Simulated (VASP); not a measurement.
Crystal: Ge2Sb.

```
Ge Sb
1.0
     3.16885    0.00000    0.00000
     0.00000    3.16885    0.00000
     0.00000    0.00000    6.05435
Ge Sb
2 1
Direct
  0.50000 0.50000 0.27000
  0.50000 0.50000 0.73000
  0.00000 0.00000 0.00000
```

The cell was generated, and may not be a known phase.

* Program: VASP 6.6.1
* Task: relaxation of cell and atoms
* Functional: PBE
* Potentials or basis: VASP PAW PBE potentials, release 64 (Ge_d, Sb)
* Cutoff: 500 eV
* k mesh: 6 × 6 × 4
* Occupations: gaussian, width 0.1 eV
* Spin: no spin polarisation

At the start: pressure 21.9 GPa; volume 20.27 Å³/atom.

Task: Where does the relaxation end?

Result: Over 6 steps the energy falls by 338.9 meV/atom and the volume is 25.06 Å³/atom (+23.7 %); space group P4/mmm (No. 123, to 0.1 Å) before and after.

Step by step:
| step | energy change (eV) | largest force (eV/Å) | pressure (GPa) | volume (Å³) |
| --- | --- | --- | --- | --- |
| 1 | 0.0000 | 1.8677 | 21.95 | 60.80 |
| 2 | -0.7139 | 0.2022 | -6.20 | 88.59 |
| 3 | -0.9801 | 0.3175 | -0.49 | 76.57 |
| 4 | -1.0048 | 0.2239 | -0.25 | 75.98 |
| 5 | -1.0161 | 0.0542 | 0.02 | 75.36 |
| 6 | -1.0166 | 0.0036 | 0.12 | 75.19 |

Final structure:
```xyz
3
Lattice="3.4849 0.0000 0.0000 0.0000 3.4849 0.0000 0.0000 0.0000 6.1915" Properties=species:S:1:pos:R:3 pbc="T T T"
Ge    1.7425    1.7425    1.7631
Ge    1.7425    1.7425    4.4284
Sb    3.4849    3.4849    0.0000
```

Caveat: the volume moved by over 15 % at a fixed basis, so the end points are rough; an odd number of electrons without spin polarisation forces a metal; a magnetic or distorted state may lie lower.

The PBE cell relaxation behind this (3 atoms in its input) needed 82 s of wall time on one MPI rank of Intel Xeon 8481C. Command: `mpirun -np 1 vasp_std > vasp.out`. The host was shared with other jobs, which can slow a run.
